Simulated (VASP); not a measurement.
# B16N15 (a cell with a defect) in VASP: single point with PBE

Aim: the single point of B16N15 (a cell with a defect) with PBE.

Program: VASP 6.6.1. These are calculated values, not measurements. Logs are shortened: lines on timing, memory, paths and dates and some standing lists are left out, and cuts for length are marked.

### 1 The cell of the first run

The cell holds a defect, 31 atoms: a = 6.277 Å, b = 6.277 Å, c = 6.277 Å, α = 109.47°, β = 109.47°, γ = 109.47°.

### 2 Single point, PBE, collinear spin

Contents of INCAR:

```
PREC     = Accurate       # precision mode
ENCUT    = 520            # plane-wave cutoff, eV
EDIFF    = 1E-6           # SCF threshold, eV
ISMEAR   = -1             # smearing method
SIGMA    = 0.01           # smearing width, eV
LREAL    = Auto         
LASPH    = True           # aspherical terms in the spheres
NELM     = 200            # most SCF steps
ALGO     = Normal         # electronic algorithm
ISIF     = 2              # what is computed and relaxed
LWAVE    = False          # write WAVECAR
LCHARG   = False          # write CHGCAR
ISPIN    = 2              # spin polarisation
MAGMOM   = 0.02 0 0 0 0 0.01 0 0.01 0.03 0.01 0 0 0.17 0 0 0 0.05 0 0 0 0 0 0 0.01 0 0 0.01 0.01 0.01 0.01 0.01 # initial moments
LORBIT   = 11             # projections on sites
NUPDOWN  = 1.0            # fixed moment
GGA      = PE             # functional
NBANDS   = 86             # bands
GGA_COMPAT= False
```

Contents of KPOINTS:

```
Automatic mesh
0
Gamma
  1 1 1
  0.25 0.25 0.25
```

Contents of POSCAR:

```
B16N15
1.0
   -3.6241103800      3.6241103800     -3.6241103800
    3.6241103800      3.6241103800      3.6241103800
    3.6241103800     -3.6241103800     -3.6241103800
B N
16 15
Direct
    0.0159988229      0.0070242066      0.0076018656
   -0.0045882984      0.2513542372      0.7469662113
   -0.0028751884      0.5004341231      0.4997666489
    0.0207390206      0.7608867310      0.2593022567
    0.2494608070      0.0038627411      0.7434046476
    0.3042870896      0.2918610056      0.5432429737
    0.2492614477      0.4903575812      0.2503477833
    0.2398729368      0.7408444331     -0.0102615528
    0.4882576176     -0.0201597061      0.4792446471
    0.4972886615      0.2380195164      0.2243168432
    0.5038189538      0.5051875655      0.0085405787
    0.5017650704      0.7601894565      0.7497479975
    0.7368361391      0.0026805199      0.2496736868
    0.7510016844      0.2556586039     -0.0044532308
    0.7232098985      0.5038410282      0.7509931306
    0.7514782152      0.7510008567      0.5026770184
    0.0983958717      0.0311905511      0.2885893062
   -0.0008636602      0.2477631490      0.0002124659
   -0.0167906034      0.4930994955      0.7406112724
    0.0011034432      0.7530534983      0.4995661860
    0.2510987262     -0.0050849721     -0.0141038751
    0.2554075078      0.2608371161      0.7615762796
    0.2546728447      0.5087907946      0.5067322204
    0.2495703511      0.7307012542      0.2397718085
    0.4983348493      0.0092007407      0.7411015997
    0.5015243217      0.4947983952      0.2577447710
    0.5004448844      0.7535252003      0.0000863660
    0.7471136958     -0.0011645617      0.4951074365
    0.7497502049      0.2493174615      0.2450729715
    0.7555749447      0.5134715295      0.0103301213
    0.7539614453      0.7621198613      0.7589079006
```

Potentials or basis: VASP PAW PBE potentials, release 64 (B, N).

Launch:

```
cat potpaw_PBE.64/B/POTCAR potpaw_PBE.64/N/POTCAR > POTCAR
mpirun -np 1 vasp_std > vasp.out
```

OUTCAR:

```text
PREC = Accurate
   ENCUT = 520
   EDIFF = 1E-6
   ISMEAR = -1
   LREAL = Auto
   LASPH = True
   NELM = 200
   ISIF = 2
   ISPIN = 2
   LORBIT = 11
   NUPDOWN = 1.0
   GGA = PE

 ion  position               nearest neighbor table
   1  0.016  0.007  0.008-  21 1.55  18 1.56  31 1.58  17 1.60
   2  0.995  0.251  0.747-  19 1.56  28 1.58  22 1.58  18 1.59
   3  0.997  0.500  0.500-  19 1.56  29 1.58  20 1.58  23 1.59
   4  0.021  0.761  0.259-  17 1.53  24 1.55  20 1.57  30 1.60
   5  0.249  0.004  0.743-  21 1.54  20 1.56  25 1.56  22 1.57
   6  0.304  0.292  0.543-  17 1.54  22 1.56  23 1.56  15 2.15
   7  0.249  0.490  0.250-  24 1.53  18 1.55  26 1.56  23 1.56
   8  0.240  0.741  0.990-  24 1.57  19 1.58  21 1.58  27 1.59
   9  0.488  0.980  0.479-  24 1.52  28 1.56  25 1.57
  10  0.497  0.238  0.224-  29 1.52  21 1.52  26 1.54
  11  0.504  0.505  0.009-  22 1.55  30 1.56  27 1.58  26 1.59
  12  0.502  0.760  0.750-  23 1.55  31 1.56  27 1.59  25 1.59
  13  0.737  0.003  0.250-  28 1.53  29 1.53  27 1.54
  14  0.751  0.256  0.996-  18 1.57  25 1.58  30 1.58  29 1.58
  15  0.723  0.504  0.751-  31 1.55  30 1.55  19 1.68   6 2.15
  16  0.751  0.751  0.503-  20 1.57  26 1.57  31 1.58  28 1.58
  17  0.098  0.031  0.289-   4 1.53   6 1.54   1 1.60
  18  0.999  0.248  0.000-   7 1.55   1 1.56  14 1.57   2 1.59
  19  0.983  0.493  0.741-   2 1.56   3 1.56   8 1.58  15 1.68
  20  0.001  0.753  0.500-   5 1.56   4 1.57  16 1.57   3 1.58
  21  0.251  0.995  0.986-  10 1.52   5 1.54   1 1.55   8 1.58
  22  0.255  0.261  0.762-  11 1.55   6 1.56   5 1.57   2 1.58
  23  0.255  0.509  0.507-  12 1.55   7 1.56   6 1.56   3 1.59
  24  0.250  0.731  0.240-   9 1.52   7 1.53   4 1.55   8 1.57
  25  0.498  0.009  0.741-   5 1.56   9 1.57  14 1.58  12 1.59
  26  0.502  0.495  0.258-  10 1.54   7 1.56  16 1.57  11 1.59
  27  0.500  0.754  0.000-  13 1.54  11 1.58  12 1.59   8 1.59
  28  0.747  0.999  0.495-  13 1.53   9 1.56   2 1.58  16 1.58
  29  0.750  0.249  0.245-  10 1.52  13 1.53   3 1.58  14 1.58
  30  0.756  0.513  0.010-  15 1.55  11 1.56  14 1.58   4 1.60
  31  0.754  0.762  0.759-  15 1.55  12 1.56  16 1.58   1 1.58

  LATTYP: Found a body centered cubic cell.
 ALAT       =     7.2482207600

  Lattice vectors:

 A1 = (  -3.6241103800,   3.6241103800,  -3.6241103800)
 A2 = (   3.6241103800,   3.6241103800,   3.6241103800)
 A3 = (   3.6241103800,  -3.6241103800,  -3.6241103800)

Analysis of symmetry for initial positions (statically):
=====================================================================
 Subroutine PRICEL returns:
 Original cell was already a primitive cell.

 Routine SETGRP: Setting up the symmetry group for a
 body centered cubic supercell.

 Subroutine GETGRP returns: Found  1 space group operations
 (whereof  1 operations were pure point group operations)
 out of a pool of 48 trial point group operations.
[... 207 lines left out ...]
  free energy    TOTEN  =      -260.68161398 eV

  energy without entropy =     -260.68161398  energy(sigma->0) =     -260.68161398

 E-fermi :   7.4270     XC(G=0): -12.6225

 val. band max:        9.9787189309   @ k =   0.2500   0.2500   0.2500
 cond. band min:      10.8387394036   @ k =   0.2500   0.2500   0.2500
 fundamental gap:      0.8600204727
 Fermi energy:        10.2579107073

 spin component 1

 k-point     1 :       0.2500    0.2500    0.2500
  band No.  band energies     occupation
      1     -11.8912      1.00000
      2     -11.8719      1.00000
      3     -11.5866      1.00000
      4     -11.2231      1.00000
      5      -8.9573      1.00000
      6      -8.8830      1.00000
[... 65 lines left out ...]
     72      14.7979      0.00000
     73      14.8540      0.00000
 Fermi energy:         7.4270216377

 spin component 2

 k-point     1 :       0.2500    0.2500    0.2500
  band No.  band energies     occupation
      1     -11.8651      1.00000
      2     -11.8480      1.00000
      3     -11.5640      1.00000
      4     -11.1822      1.00000
      5      -8.9311      1.00000
      6      -8.8567      1.00000
[... 65 lines left out ...]
     72      14.8816      0.00000
     73      14.9160      0.00000
 [bands above 73 left out]

------------------------ aborting loop because EDIFF is reached ----------------------------------------

  FORCE on cell =-STRESS in cart. coord.  units (eV):
  Direction    XX          YY          ZZ          XY          YZ          ZX
  --------------------------------------------------------------------------------------
  -------------------------------------------------------------------------------------
  Total       12.6040371     -5.6786319     -6.9739091     -1.8710060      3.7939197      1.5499830
  in kB      106.0610726    -47.7848318    -58.6843943    -15.7442333     31.9252626     13.0428731
  external PRESSURE =      -0.1360512 kB  Pullay stress =       0.0000000 kB

 VOLUME and BASIS-vectors are now :
 -----------------------------------------------------------------------------
  energy-cutoff  :      520.00
  volume of cell :      190.40
      direct lattice vectors                 reciprocal lattice vectors
    -3.624110380  3.624110380 -3.624110380     0.000000000  0.137964893 -0.137964893
     3.624110380  3.624110380  3.624110380     0.137964893  0.137964893  0.000000000
     3.624110380 -3.624110380 -3.624110380     0.137964893  0.000000000 -0.137964893

 POSITION                                       TOTAL-FORCE (eV/Angst)
 -----------------------------------------------------------------------------------
     -0.00498      0.05589     -0.06008         0.396725     -0.144090     -0.663647
      0.01054      1.81133     -5.40363         0.016675      0.034089     -0.202112
      0.01115      3.61611     -3.61127        -0.029555      0.081159     -0.094557
      3.62212      1.89296      1.74264         0.075741     -0.143851      0.214059
      1.80411     -1.77611     -3.58425         0.010896      0.017193     -0.157074
      1.92374      0.19173     -2.01381        -0.494719     -0.623673      0.737556
[... 23 lines left out ...]
     -0.83997      4.56173     -0.91485        -0.179934     -0.058151     -0.038621
      2.77993      2.74408     -2.72080        -0.096755     -0.000701     -0.085893
 -----------------------------------------------------------------------------------
    total drift:                               -0.001672     -0.004262     -0.003534

  FREE ENERGIE OF THE ION-ELECTRON SYSTEM (eV)
  ---------------------------------------------------
  free  energy   TOTEN  =      -260.6816139817 eV

  energy  without entropy=     -260.6816139817  energy(sigma->0) =     -260.68161398

 total charge

# of ion       s       p       d       tot
------------------------------------------
    1        0.664   1.334   0.000   1.999
    2        0.666   1.331   0.000   1.997
    3        0.667   1.336   0.000   2.003
    4        0.674   1.369   0.000   2.043
    5        0.681   1.391   0.000   2.072
    6        0.663   1.272   0.000   1.935
[... 23 lines left out ...]
   30        1.212   2.748   0.000   3.960
   31        1.212   2.752   0.000   3.964
--------------------------------------------------
tot         28.912  62.420   0.000  91.332

 magnetization (x)

# of ion       s       p       d       tot
------------------------------------------
    1        0.001   0.005   0.000   0.005
    2        0.000   0.005   0.000   0.005
    3        0.001   0.005   0.000   0.005
    4        0.001   0.005   0.000   0.006
    5        0.001   0.006   0.000   0.007
    6        0.025   0.065   0.000   0.090
[... 23 lines left out ...]
   30        0.002   0.013   0.000   0.015
   31        0.002   0.012   0.000   0.014
--------------------------------------------------
tot          0.114   0.522   0.000   0.636
```

Wall time 1.7 min (1 thread of Intel Xeon (Emerald Rapids), shared host); peak memory 0.4 GiB.

What came out:

```yaml
Free_energy: -260.6816 eV
Pressure: 0.0 GPa
Largest_force: 5.525 eV/Å
Net_moment: 1.00 μB per cell
Site_moments: B +0.01, +0.09, +0.00, +0.15, +0.13, +0.08 (each value once); N +0.01, +0.00, -0.00 (each value once) μB
Valence_electrons_inside_the_program's_atomic_spheres: B 2.00, 2.04, 2.07, 1.94, 2.08, 1.99, 1.93, 1.97, 2.02, 1.89 (each value once); N 3.88, 3.97, 3.93, 4.00, 3.98, 4.01, 3.96, 3.95 (each value once)
```

Forces in eV/Å, atoms in the order of the input:
```
B    0.397 -0.144 -0.664
B    0.017  0.034 -0.202
B   -0.030  0.081 -0.095
B    0.076 -0.144  0.214
B    0.011  0.017 -0.157
B   -0.495 -0.624  0.738
B    0.139  0.259  0.026
B    0.171  0.180 -0.093
B   -0.385  0.795 -1.047
B   -0.024 -0.073 -0.605
B   -0.097 -0.001 -0.084
B   -0.082  0.043 -0.124
B   -0.094  0.325 -0.461
B   -0.070  0.077 -0.144
B   -0.168  0.087 -0.160
B   -0.090 -0.017 -0.210
N    1.209 -2.768  4.627
N   -0.012  0.298  0.045
N   -0.029  0.081 -0.126
N   -0.072 -0.024 -0.165
N    0.137  0.030 -0.289
N   -0.222  0.062 -0.013
N   -0.005  0.106 -0.046
N    0.606  0.536  0.106
N   -0.060  0.173 -0.073
N   -0.036  0.093 -0.037
N   -0.039  0.188 -0.232
N   -0.198  0.096 -0.370
N   -0.276  0.292 -0.233
N   -0.180 -0.058 -0.039
N   -0.097 -0.001 -0.086
```

Stress tensor (GPa, compression positive):
```
10.61 -1.57  1.30
-1.57 -4.78  3.19
 1.30  3.19 -5.87
```

Caveat: the k points lie up to 1.23 Å⁻¹ apart, too coarse for converged energies, forces and pressures; the total moment is fixed, so each spin has its own Fermi level and the state may be an excited one.
